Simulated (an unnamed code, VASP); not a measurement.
## AsP2 in VASP and in the unnamed code

The input INCAR:

```
SYSTEM = AsP2
PREC = Accurate
ENCUT = 500
EDIFF = 1E-7
ISMEAR = 0
SIGMA = 0.1
LREAL = .FALSE.
LASPH = .TRUE.
NELM = 120
ALGO = Normal
ISIF = 3
LWAVE = .FALSE.
LCHARG = .FALSE.
GGA = PE
IBRION = 2
NSW = 90
EDIFFG = -0.04
GGA_COMPAT = .FALSE.
NELMIN = 4
```

Contents of KPOINTS:

```
Automatic mesh
0
G
  4 4 4
  0 0 0
```

Contents of POSCAR:

```
AsP2
1.0
    0.0000000000      3.8200446736      3.8200446736
    3.8200446736      0.0000000000      3.8200446736
    3.8200446736      3.8200446736      0.0000000000
P As
4 2
Direct
    0.6250000000      0.6250000000      0.6250000000
    0.1250000000      0.6250000000      0.6250000000
    0.6250000000      0.6250000000      0.1250000000
    0.6250000000      0.1250000000      0.6250000000
    0.0000000000      0.0000000000      0.0000000000
    0.2500000000      0.2500000000      0.2500000000
```

Input for the unnamed code:

```yaml
crystal:
  lattice:
    - [0.0, 3.8200446736, 3.8200446736]
    - [3.8200446736, 0.0, 3.8200446736]
    - [3.8200446736, 3.8200446736, 0.0]
  atoms:
    - { symbol: P, position: [0.625, 0.625, 0.625] }
    - { symbol: P, position: [0.125, 0.625, 0.625] }
    - { symbol: P, position: [0.625, 0.625, 0.125] }
    - { symbol: P, position: [0.625, 0.125, 0.625] }
    - { symbol: As, position: [0.0, 0.0, 0.0] }
    - { symbol: As, position: [0.25, 0.25, 0.25] }
basis:
  ecutwfc: 420
kpoints:
  mp_grid: { grid: [4, 4, 4] }
hamiltonian:
  xc: pbe
scf:
  occupations: { method: gaussian, width: 0.1 }
  lower_state_search: "off"
output:
  forces: true
  stress: true
  eigenvalues: true
relax:
  adjacent_minimum: "off"
  f_tol: 0.04
  max_steps: 70
  cell: { stress_tol: 0.4 }
```

Alike in both runs: task relaxation of cell and atoms; functional PBE; k mesh 4 × 4 × 4; occupations gaussian, width 0.1 eV; no spin polarisation.

|  | VASP | unnamed code |
| --- | --- | --- |
| version | VASP 6.6.1 | unnamed code |
| potentials or method | VASP PAW PBE potentials, release 64 (P, As) | scalar-relativistic, plane waves, PAW |
| plane-wave cutoff (eV) | 500 | 420 |
| valence electrons in the cell | 30 | 50 |

```tsv
	VASP	unnamed code	unnamed code less VASP
gap on the k mesh at the Fermi level, each at its own relaxed structure (eV)	none	none	-
relaxed volume (Å³/atom)	16.29	16.35	+0.059
relaxed length of the cell vector where the two differ most in proportion (Å)	5.171	5.177	+0.0062
```

A gap of «none» marks a metal or a gap that the smearing closes. VASP's potentials hold 30 valence electrons a cell and the unnamed code's 50, so a difference there can come from the potentials and not from the codes.

Time and hardware:

|  | VASP | unnamed code |
| --- | --- | --- |
| wall time | not given | 4.4 s |
| run on | 1 core | 1 thread |
| processor | Intel Xeon 6975P-C (Granite Rapids) | Intel Xeon 6975P-C (Granite Rapids) |
| launch command | `mpirun -np 1 vasp_std > vasp.out` | `dft run input.yaml --threads 1 --pin off --max-ram 2560MiB --backend cpu --events-out ev --progress --plain --runs-dir out` |

Each run was timed once on a host shared with other jobs, which can slow it. The unnamed code's time covers its whole relaxation, of 4 steps. The unnamed code was a development build. These times show the scale of the cost.
